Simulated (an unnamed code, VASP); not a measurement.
MnO2: VASP beside the unnamed code

INCAR

```
SYSTEM = MnO2
PREC     = Accurate       ! precision mode
ENCUT    = 520            ! plane-wave cutoff, eV
EDIFF    = 1E-7           ! SCF threshold, eV
ISMEAR   = -1             ! smearing method
SIGMA    = 0.03           ! smearing width, eV
LREAL    = .FALSE.        ! projectors in reciprocal space
LASPH    = .TRUE.         ! aspherical terms in the spheres
NELM     = 150            ! most SCF steps
ALGO     = Normal         ! electronic algorithm
ISIF     = 2              ! what is computed and relaxed
LWAVE    = .FALSE.        ! write WAVECAR
LCHARG   = .FALSE.        ! write CHGCAR
ISPIN    = 2              ! spin polarisation
MAGMOM   = 4 0 0          ! initial moments
LORBIT   = 11             ! projections on sites
LMAXMIX  = 4              ! l up to which the mixer works
NBANDS   = 24             ! bands
```

KPOINTS

```
Automatic mesh
0
G
  11 11 6
  0 0 0
```

POSCAR

```
MnO2
1.0
    2.7374130834      0.0000000000      0.0000000000
   -1.3687065417      2.3706692709      0.0000000000
    0.0000000000      0.0000000000      4.4094230071
Mn O
1 2
Direct
    0.0000000000      0.0000000000      0.5000000000
    0.6666666667      0.3333333333      0.2937074300
    0.3333333333      0.6666666667      0.7062925700
```

Input for the unnamed code:

```yaml
crystal:
  lattice:
    - [2.7374130834, 0.0, 0.0]
    - [-1.3687065417, 2.3706692709, 0.0]
    - [0.0, 0.0, 4.4094230071]
  atoms:
    - { symbol: Mn, position: [0.0, 0.0, 0.5], spin: 4.0 }
    - { symbol: O, position: [0.6666666667, 0.3333333333, 0.29370743] }
    - { symbol: O, position: [0.3333333333, 0.6666666667, 0.70629257] }
magnetization:
  spin_polarized: true
kpoints:
  mp_grid: { grid: [11, 11, 6] }
scf:
  occupations: { method: fermi_dirac, width: 0.03 }
  lower_state_search: "off"
hamiltonian:
  xc: lda
  pseudopotentials: { kind: paw }
output:
  forces: true
  stress: true
  eigenvalues: true
  populations: true
```

Change from the starting cell: volume scaled by 0.88, PAW files.

Alike in both runs: task single point; functional LDA; k mesh 11 × 11 × 6; occupations fermi-dirac, width 0.03 eV; collinear spin.

```csv
,VASP,unnamed code
version,VASP 6.6.1,unnamed code
potentials or method,"VASP PAW LDA potentials, release 64 (Mn_pv, O)","PAW with the unnamed code's default frozen-core files, scalar-relativistic"
plane-wave cutoff (eV),520,420
valence electrons in the cell,25,27
```

```tsv
	VASP	unnamed code	unnamed code less VASP
pressure (GPa)	24.5	22.7	-1.82
traceless stress, the component that is largest in VASP (GPa)	-7.39	-6.73	+0.657
rms of the force components (eV/Å)	0.817	0.749	-0.0675
net moment per atom (μB)	0.99	0.99	+0.004
size of the moment on the site where the two differ most (μB)	2.65	2.30	-0.343
```

LDA's correlation is that of Perdew and Zunger in VASP and of Perdew and Wang (1992) in the unnamed code. Site moments also hang on the region over which each program counts them. Atom by atom the forces differ by 0.067 eV/Å (rms over components). VASP's potentials hold 25 valence electrons a cell and the unnamed code's 27, so a difference there can come from the potentials and not from the codes.

Cost of the runs:

- unnamed code: 2.1 s of wall time on 2 threads of an Intel Xeon 6975P-C (Granite Rapids), started by `dft run input.yaml --threads 2 --pin off --max-ram 6144MiB --backend cpu --events-out ev --progress --plain --runs-dir out`.

Each run was timed once on a shared host, so it is rough. A run may also have computed things that aren't shown. The unnamed code was a development build. These times show the scale of the cost.
